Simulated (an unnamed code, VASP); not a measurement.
## SiGe3Pt in VASP and in the unnamed code

```
Si Ge Pt
1.0
     4.05257    0.00000    0.00000
    -2.02628    3.50963    0.00000
     0.00000    0.00000    7.63616
Si Ge Pt
1 3 1
Direct
  0.00000 0.00000 0.44746
  0.66667 0.33333 0.54505
  0.66667 0.33333 0.88036
  0.00000 0.00000 0.12549
  0.33333 0.66667 0.00164
```

Alike in both runs: functional PBE; k mesh 5 × 5 × 3; occupations gaussian, width 0.2 eV; no spin polarisation.

The unnamed code relaxed the structure, and its values are those at the end. VASP's run is a single point on that final structure, the one shown.

|  | VASP | unnamed code |
| --- | --- | --- |
| version | VASP 6.6.1 | unnamed code |
| potentials or method | VASP PAW PBE potentials, release 64 (Si, Ge_d, Pt) | scalar-relativistic, plane waves, PAW |
| plane-wave cutoff (eV) | 520 | 420 |
| valence electrons in the cell | 56 | 64 |

|  | VASP | unnamed code | unnamed code less VASP |
| --- | --- | --- | --- |
| gap on the k mesh at the Fermi level (eV) | none | none | - |
| pressure (GPa) | 0.1 | 0.1 | +0.03 |
| rms of the force components (eV/Å) | 0.027 | 0.025 | -0.0016 |

A gap of «none» marks a metal or a gap that the smearing closes. VASP's potentials hold 56 valence electrons a cell and the unnamed code's 64, so a difference there can come from the potentials and not from the codes.

Spin-orbit coupling is off throughout.

Cost of the runs:

- unnamed code: 48 s of wall time on 1 thread of an Intel Xeon at 2.5 GHz (Skylake/Cascade Lake), started by `dft run input.yaml --threads 1 --pin off --max-ram 2560MiB --backend cpu --events-out ev --progress --plain --runs-dir out`.

Each time is that of a single run on a shared host, so it is rough. The unnamed code's time covers its whole relaxation, of 6 steps. The unnamed code was a development build.
